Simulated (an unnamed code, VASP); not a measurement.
## Two plane-wave programs on VO2

File INCAR:

```
SYSTEM = VO2
  AGGAC = 1.0
  AGGAX = 1.0
  ALDAC = 0.0
  ALDAX = 1.0
  ALGO = Normal
  EDIFF = 1E-6
  ENCUT = 600
  GGA = B5
  GGA_COMPAT = .False.
  ISIF = 2
  ISMEAR = -1
  ISPIN = 2
  LASPH = .True.
  LCHARG = .False.
  LMAXMIX = 4
  LORBIT = 11
  LREAL = .False.
  LWAVE = .False.
  MAGMOM = 2 2 0 0 0 0
  NBANDS = 38
  NELM = 200
  PREC = Accurate
  SIGMA = 0.05
```

File KPOINTS:

```
k-points
0
Gamma
  6 6 9
  0 0 0
```

Contents of POSCAR:

```
VO2
1.0
    4.4151925128      0.0000000000      0.0000000000
    0.0000000000      4.4151925128      0.0000000000
    0.0000000000      0.0000000000      2.9823009287
V O
2 4
Direct
    0.5000000000      0.5000000000      0.5000000000
    0.0000000000      0.0000000000      0.0000000000
    0.2003580000      0.7996420000      0.5000000000
    0.7996420000      0.2003580000      0.5000000000
    0.7003580000      0.7003580000      0.0000000000
    0.2996420000      0.2996420000      0.0000000000
```

The input input.yaml:

```yaml
crystal:
  lattice:
    - [4.4151925128, 0.0, 0.0]
    - [0.0, 4.4151925128, 0.0]
    - [0.0, 0.0, 2.9823009287]
  atoms:
    - { symbol: V, position: [0.5, 0.5, 0.5], spin: 2.0 }
    - { symbol: V, position: [0.0, 0.0, 0.0], spin: 2.0 }
    - { symbol: O, position: [0.200358, 0.799642, 0.5] }
    - { symbol: O, position: [0.799642, 0.200358, 0.5] }
    - { symbol: O, position: [0.700358, 0.700358, 0.0] }
    - { symbol: O, position: [0.299642, 0.299642, 0.0] }
hamiltonian:
  xc: blyp
  pseudopotentials: { kind: paw }
magnetization:
  spin_polarized: true
kpoints:
  mp_grid: { grid: [6, 6, 9] }
scf:
  occupations: { method: fermi_dirac, width: 0.05 }
output:
  forces: true
  stress: true
  eigenvalues: true
```

Alike in both runs: task single point; functional BLYP; k mesh 6 × 6 × 9; occupations fermi-dirac, width 0.05 eV; collinear spin.

```csv
,VASP,unnamed code
version,VASP 6.6.1,unnamed code
potentials or method,"VASP PAW PBE potentials, release 64 (V_sv, O)",unnamed-code PAW
plane-wave cutoff (eV),600,420
valence electrons in the cell,50,50
```

```tsv
	VASP	unnamed code	unnamed code less VASP
gap on the k mesh at the Fermi level (eV)	none	none	-
pressure (GPa)	13.5	12.5	-1.05
traceless stress, the component that is largest in VASP (GPa)	-12.38	-12.46	-0.079
rms of the force components (eV/Å)	0.095	0.087	-0.0074
net moment per atom (μB)	0.33	0.33	0.000
size of the moment on the site where the two differ most (μB)	1.04	0.82	-0.224
```

VASP's potentials were made for PBE, not for BLYP. Site moments also hang on the region over which each program counts them. Atom by atom the forces differ by 0.007 eV/Å (rms over components). A gap of «none» marks a metal or a gap that the smearing closes. The functional is the same, so the differences come from potentials, cutoffs and numerics.

Noted on the unnamed code's run: Pulay correction over one GPa.

Run times:

- unnamed code: 7.8 s of wall time on 2 threads of an Arm Neoverse V1, started by `dft run input.yaml --threads 2 --pin off --max-ram 5120MiB --backend cpu --events-out ev --progress --plain --runs-dir out`.

Each run was timed once on a shared host, so it is rough. A time includes anything else that the run computed. The unnamed code was a development build. These times show the scale of the cost.
